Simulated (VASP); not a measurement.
Write the native input for VASP 6.6.1 that does the following.

```yaml
Task: single point
Functional: PBEsol
Potentials_or_basis: VASP PAW PBE potentials, release 64 (Ni)
Cutoff: 520 eV
k_mesh: 13 × 13 × 13
Occupations: fermi-dirac, width 0.05 eV
Spin: collinear spin, ferromagnetic start
Starting_moments: "[0.527, 0.527] μB"
Dipole_correction: no
Further_INCAR_settings: ALGO = Normal; EDIFF = 1e-06; NBANDS = 21
```

The structure of Ni lies in POSCAR:

```
Ni
1.0
    0.0000000000      2.2222031995      2.2222031995
    2.2222031995      0.0000000000      2.2222031995
    2.2222031995      2.2222031995      0.0000000000
Ni
2
Direct
    0.0000000000      0.0000000000      0.0000000000
    0.5000000000      0.5000000000      0.5000000000
```

This isn't the form of Ni at room conditions, which is fcc.

The input as run:

INCAR

```
SYSTEM = Ni
PREC = Accurate
ENCUT = 520
EDIFF = 1E-6
ISMEAR = -1
SIGMA = 0.05
LREAL = .False.
LASPH = .True.
NELM = 150
ALGO = Normal
ISIF = 2
LWAVE = .False.
LCHARG = .False.
ISPIN = 2
MAGMOM = 0.527 0.527
LORBIT = 11
LMAXMIX = 4
GGA = PS
NBANDS = 21
```

KPOINTS

```
regular mesh
0
Gamma
  13 13 13
  0 0 0
```

Potentials or basis: VASP PAW PBE potentials, release 64 (Ni).

The run is started by

```console
$ cat potpaw_PBE.64/Ni/POTCAR > POTCAR
$ mpirun -np 1 vasp_std > vasp.out
```

Results of the run:

* Pressure: 18.0 GPa
* Net moment: 0.91 μB per cell
* Site moments: Ni +0.45 μB
* Valence electrons inside the program's atomic spheres: Ni 9.49

Caveat: the cell stands under pressure; the PAW data sets were made with another functional, which shifts forces and pressure a little.

Run time: 29 s on 1 thread of Intel(R) Xeon(R) 6975P-C (Granite Rapids), on a shared host, peak memory 0.18 GiB.
